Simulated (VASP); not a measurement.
# Au (Pm-3m) in VASP: further runs, part 2 of 2

VASP 6.6.1.

**4. Density of states, PBE**

This run uses another cell than the first one, of 20.75 Å³/atom, 0.943 times its volume.

Input file POSCAR:

```
Au
1.0
    2.7478366890      0.0000000000      0.0000000000
    0.0000000000      2.7478366890      0.0000000000
    0.0000000000      0.0000000000      2.7478366890
Au
1
Direct
    0.0000000000      0.0000000000      0.0000000000
```

Input file INCAR.step1:

```
PREC     = Accurate       # precision mode
ENCUT    = 520            # plane-wave cutoff, eV
EDIFF    = 1E-7           # SCF threshold, eV
ISMEAR   = -1             # smearing method
SIGMA    = 0.08           # smearing width, eV
LREAL    = False          # projectors in reciprocal space
LASPH    = True           # aspherical terms in the spheres
NELM     = 60             # most SCF steps
ALGO     = Normal         # electronic algorithm
ISIF     = 2              # what is computed and relaxed
LWAVE    = False          # write WAVECAR
LCHARG   = True           # write CHGCAR
LMAXMIX  = 4              # l up to which the mixer works
GGA      = PE             # functional
NBANDS   = 12             # bands
```

Input file KPOINTS.step1:

```
regular mesh
0
Gamma
  12 12 12
```

Input file INCAR.step2:

```
PREC     = Accurate       # precision mode
ENCUT    = 520            # plane-wave cutoff, eV
EDIFF    = 1E-7           # SCF threshold, eV
ISMEAR   = -5             # smearing method
SIGMA    = 0.08           # smearing width, eV
LREAL    = False          # projectors in reciprocal space
LASPH    = True           # aspherical terms in the spheres
NELM     = 60             # most SCF steps
ALGO     = Normal         # electronic algorithm
ISIF     = 2              # what is computed and relaxed
LWAVE    = False          # write WAVECAR
LCHARG   = False          # write CHGCAR
LMAXMIX  = 4              # l up to which the mixer works
GGA      = PE             # functional
LORBIT   = 11             # projections on sites
NBANDS   = 12             # bands
NEDOS    = 2001           # points of the DOS
ICHARG   = 11             # starting density
```

Input file KPOINTS.step2:

```
regular mesh
0
Gamma
  18 18 18
```

Potentials or basis: VASP PAW PBE potentials, release 64 (Au).

On the command line:

```console
$ cat potpaw_PBE.64/Au/POTCAR > POTCAR
$ cp INCAR.step1 INCAR
$ cp KPOINTS.step1 KPOINTS
$ mpirun -np 1 vasp_std > vasp.out
$ cp INCAR.step2 INCAR
$ cp KPOINTS.step2 KPOINTS
$ mpirun -np 1 vasp_std > vasp.out
```

OUTCAR:

```text
PREC = Accurate
   ENCUT = 520
   EDIFF = 1E-7
   ISMEAR = -5
   LREAL = False
   LASPH = True
   NELM = 60
   ISIF = 2
   GGA = PE
   LORBIT = 11
   ICHARG = 11

 ion  position               nearest neighbor table
   1  0.000  0.000  0.000-

  LATTYP: Found a simple cubic cell.
 ALAT       =     2.7478366890

  Lattice vectors:

 A1 = (   2.7478366890,   0.0000000000,   0.0000000000)
 A2 = (   0.0000000000,   2.7478366890,   0.0000000000)
 A3 = (   0.0000000000,   0.0000000000,   2.7478366890)

Analysis of symmetry for initial positions (statically):
=====================================================================
 Subroutine PRICEL returns:
 Original cell was already a primitive cell.

 Routine SETGRP: Setting up the symmetry group for a
 simple cubic supercell.

 Subroutine GETGRP returns: Found 48 space group operations
 (whereof 48 operations were pure point group operations)
 out of a pool of 48 trial point group operations.

The static configuration has the point symmetry O_h .

Analysis of symmetry for dynamics (positions and initial velocities):
=====================================================================
 Subroutine PRICEL returns:
 Original cell was already a primitive cell.

 Routine SETGRP: Setting up the symmetry group for a
 simple cubic supercell.

 Subroutine GETGRP returns: Found 48 space group operations
 (whereof 48 operations were pure point group operations)
 out of a pool of 48 trial point group operations.

The dynamic configuration has the point symmetry O_h .

 Subroutine INISYM returns: Found 48 space group operations
 (whereof 48 operations are pure point group operations),
 and found     1 'primitive' translations

----------------------------------------------------------------------------------------

                                     Primitive cell

  volume of cell :      20.7478

  direct lattice vectors                    reciprocal lattice vectors
     2.747836689  0.000000000  0.000000000     0.363922646  0.000000000  0.000000000
[... 119 lines left out ...]
  energy-cutoff  :      520.00
  volume of cell :       20.75
 maximum number of plane-waves:       587

 number of electron      10.9999996 magnetization

 Free energy of the ion-electron system (eV)
  ---------------------------------------------------
  ext. energy  EPLUGINS =         0.00000000
  ---------------------------------------------------
  free energy    TOTEN  =        -3.02235931 eV

  energy without entropy =       -3.02235931  energy(sigma->0) =       -3.02235931

 E-fermi :   6.2547     XC(G=0): -11.4289

 val. band max:        6.2477952385   @ k =   0.5000   0.0556   0.0556
 cond. band min:       6.2289361523   @ k =   0.3889   0.3333   0.0000
 fundamental gap:     -0.0188590863
 Fermi energy:         6.2546617531

 k-point     1 :       0.0000    0.0000    0.0000
  band No.  band energies     occupation
      1      -1.4725      2.00000
      2       0.6723      2.00000
      3       0.6723      2.00000
      4       4.8355      2.00000
      5       4.8355      2.00000
      6       4.8355      2.00000
      7      20.1215      0.00000
      8      20.1215      0.00000
      9      20.1215      0.00000
     10      24.9300      0.00000
     11      27.3654      0.00000
     12      27.3654      0.00000
[... 331 lines left out ...]
 k-point    24 :       0.3333    0.1111    0.0000
  band No.  band energies     occupation
      1       0.4305      2.00000
      2       1.1854      2.00000
      3       2.9068      2.00000
      4       3.7589      2.00000
      5       3.9789      2.00000
      6       4.7612      2.00000
      7      11.9985      0.00000
      8      20.8759      0.00000
      9      23.8900      0.00000
     10      24.0941      0.00000
     11      26.6076      0.00000
     12      31.0328      0.00000

 [... further k-points ...]

------------------------ aborting loop because EDIFF is reached ----------------------------------------

  FORCE on cell =-STRESS in cart. coord.  units (eV):
  Direction    XX          YY          ZZ          XY          YZ          ZX
  --------------------------------------------------------------------------------------
  -------------------------------------------------------------------------------------
  Total       -0.0015953     -0.0015953     -0.0015953      0.0000000      0.0000000     -0.0000000
  in kB       -0.1231943     -0.1231943     -0.1231943      0.0000000      0.0000000     -0.0000000
  external PRESSURE =      -0.1231943 kB  Pullay stress =       0.0000000 kB

 VOLUME and BASIS-vectors are now :
 -----------------------------------------------------------------------------
  energy-cutoff  :      520.00
  volume of cell :       20.75
      direct lattice vectors                 reciprocal lattice vectors
     2.747836689  0.000000000  0.000000000     0.363922646  0.000000000  0.000000000
     0.000000000  2.747836689  0.000000000     0.000000000  0.363922646  0.000000000
     0.000000000  0.000000000  2.747836689     0.000000000  0.000000000  0.363922646

 POSITION                                       TOTAL-FORCE (eV/Angst)
 -----------------------------------------------------------------------------------
      0.00000      0.00000      0.00000         0.000000      0.000000      0.000000
 -----------------------------------------------------------------------------------
    total drift:                               -0.000000      0.000000     -0.000000

  FREE ENERGIE OF THE ION-ELECTRON SYSTEM (eV)
  ---------------------------------------------------
  free  energy   TOTEN  =        -3.0223593137 eV

  energy  without entropy=       -3.0223593137  energy(sigma->0) =       -3.02235931

 total charge

# of ion       s       p       d       tot
------------------------------------------
    1        0.592   0.272   8.761   9.625
```

OUTCAR.step1:

```text
PREC = Accurate
   ENCUT = 520
   EDIFF = 1E-7
   ISMEAR = -1
   LREAL = False
[... 575 lines left out ...]

 POSITION                                       TOTAL-FORCE (eV/Angst)
 -----------------------------------------------------------------------------------
      0.00000      0.00000      0.00000         0.000000      0.000000      0.000000
 -----------------------------------------------------------------------------------
    total drift:                                0.000000      0.000000      0.000000

  FREE ENERGIE OF THE ION-ELECTRON SYSTEM (eV)
  ---------------------------------------------------
  free  energy   TOTEN  =        -3.0241109623 eV

  energy  without entropy=       -3.0172024681  energy(sigma->0) =       -3.02065672
```

OSZICAR.step1:

```text
N       E                     dE             d eps       ncg     rms          rms(c)
DAV:   1     0.484767302998E+02    0.48477E+02   -0.54575E+03  2100   0.792E+02
DAV:   2    -0.261809301094E+01   -0.51095E+02   -0.47592E+02  2340   0.180E+02
DAV:   3    -0.329683940226E+01   -0.67875E+00   -0.67791E+00  2400   0.201E+01
DAV:   4    -0.329968102690E+01   -0.28416E-02   -0.28415E-02  2260   0.148E+00
DAV:   5    -0.329970888356E+01   -0.27857E-04   -0.27857E-04  2416   0.145E-01    0.648E+00
DAV:   6    -0.303579826390E+01    0.26391E+00   -0.86917E-01  2124   0.711E+00    0.453E+00
DAV:   7    -0.302643926727E+01    0.93590E-02   -0.20139E-02  2296   0.112E+00    0.253E+00
DAV:   8    -0.302410347249E+01    0.23358E-02   -0.10078E-03  2216   0.228E-01    0.107E-01
DAV:   9    -0.302410454344E+01   -0.10710E-05   -0.26871E-05  2320   0.390E-02    0.122E-02
DAV:  10    -0.302411108472E+01   -0.65413E-05   -0.37759E-06  2300   0.175E-02    0.216E-03
DAV:  11    -0.302411097212E+01    0.11261E-06   -0.45364E-08  1824   0.130E-03    0.769E-04
DAV:  12    -0.302411096225E+01    0.98644E-08   -0.12016E-08  1164   0.921E-04
   1 F= -.30241110E+01 E0= -.30206567E+01  d E =-.690849E-02
```

Wall time 51 s (1 thread of Intel Xeon 8259CL, shared host); peak memory 0.16 GiB.

Results:

```yaml
Valence_electrons_inside_the_program's_atomic_spheres: Au 9.62
```

Levels at points of the mesh, in eV from the Fermi level:
```tsv
k point	band 2	band 3	band 4	band 5	band 6	band 7	band 8	band 9
(0.00, 0.00, 0.00)	-5.58	-5.58	-1.42	-1.42	-1.42	13.87	13.87	13.87
(0.50, 0.00, 0.00)	-5.19	-2.84	-2.84	-1.29	-0.39	2.07	16.36	18.45
(0.50, 0.50, 0.00)	-4.85	-2.59	-2.59	-0.28	3.87	3.87	6.40	11.48
(0.50, 0.50, 0.50)	-4.85	-4.85	-0.19	-0.19	8.43	8.43	8.43	10.20
```

Caveat: spin-orbit coupling is left out, which moves the levels of the heavy elements; tetrahedron occupations give inexact forces and stress in metals.
